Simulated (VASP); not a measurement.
# Ni (Im-3m) in VASP: notebook

The runs below take Ni through single point, with revPBE.

Program: VASP 6.6.1. These are calculated values, not measurements. Logs are shortened: lines on timing, memory, paths and dates and some standing lists are left out, and cuts for length are marked.

### 1 The cell of the first run

It takes space group Im-3m (No. 229, cubic). Conventional cell: a = 2.777 Å, b = 2.777 Å, c = 2.777 Å, α = 90.00°, β = 90.00°, γ = 90.00°. Ni (site symmetry m-3m) has 14 Ni at 2.40 to 2.78 Å within 3.2 Å.

### 2 Single point, revPBE (volume scaled by 0.96)

Contents of INCAR:

```
ALGO = Normal
EDIFF = 1E-6
ENCUT = 520
GGA = RE
ISIF = 2
ISMEAR = -1
LASPH = T
LCHARG = T
LELF = T
LREAL = F
LVHAR = T
LWAVE = F
NBANDS = 11
NELM = 80
PREC = Accurate
SIGMA = 0.1
```

Contents of KPOINTS:

```
k-points
0
Gamma
  18 18 18
```

Contents of POSCAR:

```
Ni
1.0
   -1.3885146822      1.3885146822      1.3885146822
    1.3885146822     -1.3885146822      1.3885146822
    1.3885146822      1.3885146822     -1.3885146822
Ni
1
Direct
    0.0000000000      0.0000000000      0.0000000000
```

Potentials or basis: VASP PAW PBE potentials, release 64 (Ni).

On the command line:

```
$ cat potpaw_PBE.64/Ni/POTCAR > POTCAR
$ mpirun -np 1 vasp_std > vasp.out
```

OUTCAR:

```text
EDIFF = 1E-6
   ENCUT = 520
   GGA = RE
   ISIF = 2
   ISMEAR = -1
   LASPH = T
   LREAL = F
   NELM = 80
   PREC = Accurate

 ion  position               nearest neighbor table
   1  0.000  0.000  0.000-

  LATTYP: Found a body centered cubic cell.
 ALAT       =     2.7770293644

  Lattice vectors:

 A1 = (  -1.3885146822,   1.3885146822,   1.3885146822)
 A2 = (   1.3885146822,  -1.3885146822,   1.3885146822)
 A3 = (   1.3885146822,   1.3885146822,  -1.3885146822)

Analysis of symmetry for initial positions (statically):
=====================================================================
 Subroutine PRICEL returns:
 Original cell was already a primitive cell.

 Routine SETGRP: Setting up the symmetry group for a
 body centered cubic supercell.

 Subroutine GETGRP returns: Found 48 space group operations
 (whereof 48 operations were pure point group operations)
 out of a pool of 48 trial point group operations.

The static configuration has the point symmetry O_h .

Analysis of symmetry for dynamics (positions and initial velocities):
=====================================================================
 Subroutine PRICEL returns:
 Original cell was already a primitive cell.

 Routine SETGRP: Setting up the symmetry group for a
 body centered cubic supercell.

 Subroutine GETGRP returns: Found 48 space group operations
 (whereof 48 operations were pure point group operations)
 out of a pool of 48 trial point group operations.

The dynamic configuration has the point symmetry O_h .

 Subroutine INISYM returns: Found 48 space group operations
 (whereof 48 operations are pure point group operations),
 and found     1 'primitive' translations

----------------------------------------------------------------------------------------

                                     Primitive cell

  volume of cell :      10.7081

  direct lattice vectors                    reciprocal lattice vectors
    -1.388514682  1.388514682  1.388514682     0.000000000  0.360097021  0.360097021
     1.388514682 -1.388514682  1.388514682     0.360097021  0.000000000  0.360097021
     1.388514682  1.388514682 -1.388514682     0.360097021  0.360097021  0.000000000

  length of vectors
     2.404977977  2.404977977  2.404977977     0.509254090  0.509254090  0.509254090

  position of ions in fractional coordinates (direct lattice)
     0.000000000  0.000000000  0.000000000

  ion indices of the primitive-cell ions
   primitive index   ion index
                 1           1

----------------------------------------------------------------------------------------

 KPOINTS: k-points

Automatic generation of k-mesh.
 Grid dimensions read from file:
 generate k-points for:   18   18   18

 Generating k-lattice:

  Cartesian coordinates                     Fractional coordinates (reciprocal lattice)
     0.000000000  0.020005390  0.020005390     0.055555556  0.000000000  0.000000000
     0.020005390  0.000000000  0.020005390     0.000000000  0.055555556  0.000000000
     0.020005390  0.020005390  0.000000000     0.000000000  0.000000000  0.055555556

  Length of vectors
     0.028291894  0.028291894  0.028291894

  Shift w.r.t. Gamma in fractional coordinates (k-lattice)
     0.000000000  0.000000000  0.000000000

 Subroutine IBZKPT returns following result:
 ===========================================

 Found    195 irreducible k-points:

 Following reciprocal coordinates:
            Coordinates               Weight
  0.000000  0.000000  0.000000      1.000000
  0.055556  0.000000  0.000000     12.000000
  0.111111  0.000000  0.000000     12.000000
  0.166667  0.000000  0.000000     12.000000
  0.222222  0.000000  0.000000     12.000000
  0.277778  0.000000  0.000000     12.000000
[... 16 lines left out ...]
  0.333333  0.111111 -0.000000     48.000000
  0.388889  0.111111  0.000000     48.000000
 [... further k-points ...]
   k-points           NKPTS =    195   k-points in BZ     NKDIM =    195   number of bands    NBANDS=     11
   number of dos      NEDOS =    301   number of ions     NIONS =      1
   total plane-waves  NPLWV =   5832
   dimension x,y,z NGX =    18 NGY =   18 NGZ =   18
   dimension x,y,z NGXF=    36 NGYF=   36 NGZF=   36
   ions per type =               1
   NGX,Y,Z   is equivalent  to a cutoff of  12.44, 12.44, 12.44 a.u.
   NGXF,Y,Z  is equivalent  to a cutoff of  24.89, 24.89, 24.89 a.u.
 SYSTEM =  unknown system
   PREC   = accura    normal or accurate (medium, high low for compatibility)
   ISTART =      0    job   : 0-new  1-cont  2-samecut
   ICHARG =      2    charge: 1-file 2-atom 10-const
   ISPIN  =      1    spin polarized calculation?
   LNONCOLLINEAR =      F non collinear calculations
   LSORBIT =      F    spin-orbit coupling
   LASPH  =      T    aspherical Exc in radial PAW
   ENCUT  =  520.0 eV  38.22 Ry    6.18 a.u.   4.47  4.47  4.47*2*pi/ulx,y,z
   NELM   =     80;   NELMIN=  2; NELMDL= -5     # of ELM steps
   EDIFF  = 0.1E-05   stopping-criterion for ELM
   LREAL  =      F    real-space projection
   EDIFFG = 0.1E-04   stopping-criterion for IOM
   NSW    =      0    number of steps for IOM
   IBRION =     -1    ionic relax: 0-MD 1-quasi-New 2-CG
   NFREE  =      0    steps in history (QN), initial steepest desc. (CG)
   ISIF   =      2    stress and relaxation
   ISYM   =      2    0-nonsym 1-usesym 2-fastsym
   POTIM  = 0.5000    time-step for ionic-motion
   TEBEG  =    0.0;   TEEND  =   0.0 temperature during run
   PSTRESS=    0.0 pullay stress
   NELECT =      10.0000    total number of electrons
   NUPDOWN=      -1.0000    fix difference up-down
   EMIN   =  10.00;   EMAX   =-10.00  energy-range for DOS
   EFERMI =   0.00;   METHOD = LEGACY
   ISMEAR =    -1;   SIGMA  =   0.10  broadening in eV -4-tet -1-fermi 0-gaus
   EFERMI_NEDOS =   21; number of points for ismear=-14 and -15
   IALGO  =     38    algorithm
   IMIX   =      4    mixing-type and parameters
     AMIX     =   0.40;   BMIX     =  1.00
     AMIX_MAG =   1.60;   BMIX_MAG =  1.00
  volume/ion in A,a.u.               =      10.71        72.26
  Fermi-wavevector in a.u.,A,eV,Ry     =   1.600188  3.023917 34.839103  2.560602
  Thomas-Fermi vector in A             =   2.697363
   LORBIT       =      0    0 simple, 1 ext, 2 COOP (PROOUT), +10 PAW based schemes
   GGA     = RE    functional components
   LHFCALC =     F    Hartree Fock is set to
   AEXX    =    0.0000 exact exchange contribution
   IVDW    =     0    specifies the selected vdW correction
   LEPSILON=     F    determine dielectric tensor
   LRPA    =     F    only Hartree local field effects (RPA)
 non-spin polarized calculation
  energy-cutoff  :      520.00
  volume of cell :       10.71
 maximum number of plane-waves:       321
 NGX is ok and might be reduce to    18
   NGX =  9   NGY =  9   NGZ =  9

 number of electron      10.0000000 magnetization

 number of electron       9.9999997 magnetization

 Free energy of the ion-electron system (eV)
  ---------------------------------------------------
  ext. energy  EPLUGINS =         0.00000000
  ---------------------------------------------------
  free energy    TOTEN  =        -4.97392349 eV

  energy without entropy =       -4.90733909  energy(sigma->0) =       -4.94063129

 E-fermi :   9.5205     XC(G=0): -13.2558

 val. band max:        9.5172259862   @ k =  -0.3889   0.3889   0.1667
 cond. band min:       9.5296167413   @ k =  -0.4444  -0.4444   0.3333
 fundamental gap:      0.0123907551
 Fermi energy:         9.5204763327

 k-point     1 :       0.0000    0.0000    0.0000
  band No.  band energies     occupation
      1       0.5823      2.00000
      2       7.5818      2.00000
      3       7.5818      2.00000
      4       7.5818      2.00000
      5       8.9284      1.99465
      6       8.9284      1.99465
      7      36.1214      0.00000
      8      36.1214      0.00000
      9      36.1214      0.00000
     10      41.1479      0.00000
     11      41.1479      0.00000

 k-point     2 :       0.0556    0.0000    0.0000
  band No.  band energies     occupation
      1       0.7119      2.00000
      2       7.5509      2.00000
      3       7.5792      2.00000
      4       7.6419      2.00000
      5       8.8971      1.99608
      6       8.9308      1.99452
      7      35.0729      0.00000
      8      35.8872      0.00000
      9      35.9591      0.00000
     10      40.1962      0.00000
     11      40.5818      0.00000

 k-point     3 :       0.1111    0.0000    0.0000
  band No.  band energies     occupation
      1       1.0949      2.00000
      2       7.4627      2.00000
      3       7.5637      2.00000
      4       7.8177      2.00000
      5       8.8207      1.99817
      6       8.9386      1.99408
      7      32.6980      0.00000
      8      35.0567      0.00000
      9      35.5662      0.00000
     10      38.4996      0.00000
     11      39.2718      0.00000

 k-point     4 :       0.1667    0.0000    0.0000
  band No.  band energies     occupation
      1       1.7123      2.00000
      2       7.3295      2.00000
      3       7.5203      2.00000
      4       8.0955      2.00000
      5       8.7447      1.99915
      6       8.9529      1.99317
      7      29.8627      0.00000
      8      33.7766      0.00000
      9      35.1009      0.00000
     10      36.5339      0.00000
     11      38.3922      0.00000
[... 239 lines left out ...]
 k-point    22 :       0.2778    0.1111   -0.0000
  band No.  band energies     occupation
      1       4.5750      2.00000
      2       6.8597      2.00000
      3       7.3485      2.00000
      4       8.7272      1.99928
      5       9.1088      1.96794
      6       9.7063      0.26980
      7      21.6555      0.00000
      8      27.1646      0.00000
      9      30.8240      0.00000
     10      35.6722      0.00000
     11      40.2853      0.00000

 k-point    23 :       0.3333    0.1111   -0.0000
  band No.  band energies     occupation
      1       5.0815      2.00000
      2       6.7449      2.00000
      3       7.7232      2.00000
      4       8.8087      1.99838
      5       9.1827      1.93400
      6      10.3313      0.00060
      7      19.2320      0.00000
      8      26.4960      0.00000
      9      30.0048      0.00000
     10      35.4787      0.00000
     11      40.2269      0.00000

 k-point    24 :       0.3889    0.1111    0.0000
  band No.  band energies     occupation
      1       5.2691      2.00000
      2       6.6733      2.00000
      3       8.1319      2.00000
      4       8.8538      1.99746
      5       9.3007      1.80018
      6      11.0725      0.00000
      7      17.2930      0.00000
      8      26.0764      0.00000
      9      29.4940      0.00000
     10      35.3607      0.00000
     11      40.1934      0.00000

 [... further k-points ...]

------------------------ aborting loop because EDIFF is reached ----------------------------------------

  FORCE on cell =-STRESS in cart. coord.  units (eV):
  Direction    XX          YY          ZZ          XY          YZ          ZX
  --------------------------------------------------------------------------------------
  -------------------------------------------------------------------------------------
  Total        0.5455037      0.5455037      0.5455037     -0.0000000     -0.0000000      0.0000000
  in kB       81.6200555     81.6200555     81.6200555     -0.0000000     -0.0000000      0.0000000
  external PRESSURE =      81.6200555 kB  Pullay stress =       0.0000000 kB

 VOLUME and BASIS-vectors are now :
 -----------------------------------------------------------------------------
  energy-cutoff  :      520.00
  volume of cell :       10.71
      direct lattice vectors                 reciprocal lattice vectors
    -1.388514682  1.388514682  1.388514682     0.000000000  0.360097021  0.360097021
     1.388514682 -1.388514682  1.388514682     0.360097021  0.000000000  0.360097021
     1.388514682  1.388514682 -1.388514682     0.360097021  0.360097021  0.000000000

 POSITION                                       TOTAL-FORCE (eV/Angst)
 -----------------------------------------------------------------------------------
      0.00000      0.00000      0.00000         0.000000      0.000000      0.000000
 -----------------------------------------------------------------------------------
    total drift:                                0.000000      0.000000      0.000000

  FREE ENERGIE OF THE ION-ELECTRON SYSTEM (eV)
  ---------------------------------------------------
  free  energy   TOTEN  =        -4.9739234929 eV

  energy  without entropy=       -4.9073390904  energy(sigma->0) =       -4.94063129
```

It took 28 s on 1 thread of Intel Xeon 8259CL, shared host; peak memory 0.14 GiB.

Results:

```yaml
Free_energy: -4.9739 eV
Pressure: 8.2 GPa
Band_gap_on_the_k_mesh: zero (band 5 reaches 9.91 eV, above the bottom of band 6 at 8.87 eV)
```

Levels at points of the mesh, in eV from the Fermi level:
```csv
k point,band 1,band 2,band 3,band 4,band 5,band 6,band 7,band 8,band 9,band 10
"(0.00, 0.00, 0.00)",-8.94,-1.94,-1.94,-1.94,-0.59,-0.59,26.60,26.60,26.60,31.63
"(0.50, 0.00, 0.00)",-4.45,-2.90,-0.64,-0.43,0.30,0.39,6.85,19.28,20.44,24.13
"(0.50, 0.50, 0.50)",-4.05,-4.05,0.16,0.16,0.16,9.98,9.98,9.98,15.90,15.90
```

Caveat: the cell differs from its parent crystal (volume scaled by 0.96); the PAW data sets were made with another functional, which shifts forces and pressure a little; the run has no spin polarisation.

### 3 Single point, revPBE

This run uses another cell than the first one, of 11.15 Å³/atom, 1.042 times its volume.

Contents of INCAR:

```
PREC = Accurate
ENCUT = 520
EDIFF = 1E-6
ISMEAR = -1
SIGMA = 0.1
LREAL = False
LASPH = True
NELM = 100
ALGO = Normal
ISIF = 2
LWAVE = False
LCHARG = True
GGA = RE
LELF = True
LVHAR = True
NBANDS = 11
```

Contents of KPOINTS:

```
regular mesh
0
Gamma
  18 18 18
```

Contents of POSCAR:

```
Ni
1.0
   -1.4075377952      1.4075377952      1.4075377952
    1.4075377952     -1.4075377952      1.4075377952
    1.4075377952      1.4075377952     -1.4075377952
Ni
1
Direct
    0.0000000000      0.0000000000      0.0000000000
```

Potentials or basis: VASP PAW PBE potentials, release 64 (Ni).

On the command line:

```
$ cat potpaw_PBE.64/Ni/POTCAR > POTCAR
$ mpirun -np 1 vasp_std > vasp.out
```

It took 28 s on 1 thread of Intel Xeon 8259CL, shared host; peak memory 0.14 GiB.

Results (log left out):

- Free energy: -4.9849 eV
- Pressure: 0.1 GPa
- Band gap on the k mesh: zero (band 5 reaches 9.30 eV, above the bottom of band 6 at 8.33 eV)

Levels at points of the mesh, in eV from the Fermi level:
```tsv
k point	band 3	band 4	band 5	band 6	band 7	band 8
(0.00, 0.00, 0.00)	-1.83	-1.83	-0.56	-0.56	26.18	26.18
(0.50, 0.00, 0.00)	-0.60	-0.41	0.36	0.36	6.54	18.91
(0.50, 0.50, 0.50)	0.15	0.15	0.15	9.73	9.73	9.73
```

Caveat: the PAW data sets were made with another functional, which shifts forces and pressure a little; the run has no spin polarisation.
